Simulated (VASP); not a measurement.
Set up this calculation in VASP 6.6.1, as the native input.

- Task: single point
- Functional: PBEsol
- Potentials or basis: VASP PAW PBE potentials, release 64 (Mg, Se)
- Cutoff: 600 eV
- k mesh: 8 × 8 × 8
- Occupations: gaussian, width 0.02 eV
- Spin: no spin polarisation
- Dipole correction: no
- Further INCAR settings: ALGO = Normal; EDIFF = 1e-06; NBANDS = 11

The structure of MgSe (hm.bB) lies in POSCAR:

```
MgSe
1.0
    0.0000000000      2.9684320690      2.9684320690
    2.9684320690      0.0000000000      2.9684320690
    2.9684320690      2.9684320690      0.0000000000
Mg Se
1 1
Direct
    0.0000000000      0.0000000000      0.0000000000
    0.2500000000      0.2500000000      0.2500000000
```

The input as run:

INCAR

```
SYSTEM = MgSe
  PREC = Accurate
  ENCUT = 600
  EDIFF = 1E-6
  ISMEAR = 0
  SIGMA = 0.02
  LREAL = .False.
  LASPH = .True.
  NELM = 120
  ALGO = Normal
  ISIF = 2
  LWAVE = .False.
  LCHARG = .False.
  GGA = PS
  NBANDS = 11
  GGA_COMPAT = .False.
```

KPOINTS

```
regular mesh
0
Gamma
  8 8 8
  0 0 0
```

Potentials or basis: VASP PAW PBE potentials, release 64 (Mg, Se).

The run is started by

```bash
$ cat potpaw_PBE.64/Mg/POTCAR potpaw_PBE.64/Se/POTCAR > POTCAR
$ mpirun -np 1 vasp_std > vasp.out
```

It gave:

The pressure is 0.0 GPa. The band gap on the k mesh is 2.52 eV, direct.

Caveat: the PAW data sets were made with another functional, which shifts forces and pressure a little.

Run time: 21 s on 1 thread of Intel Xeon 6975P-C, with other jobs on the host, peak memory 0.21 GiB.
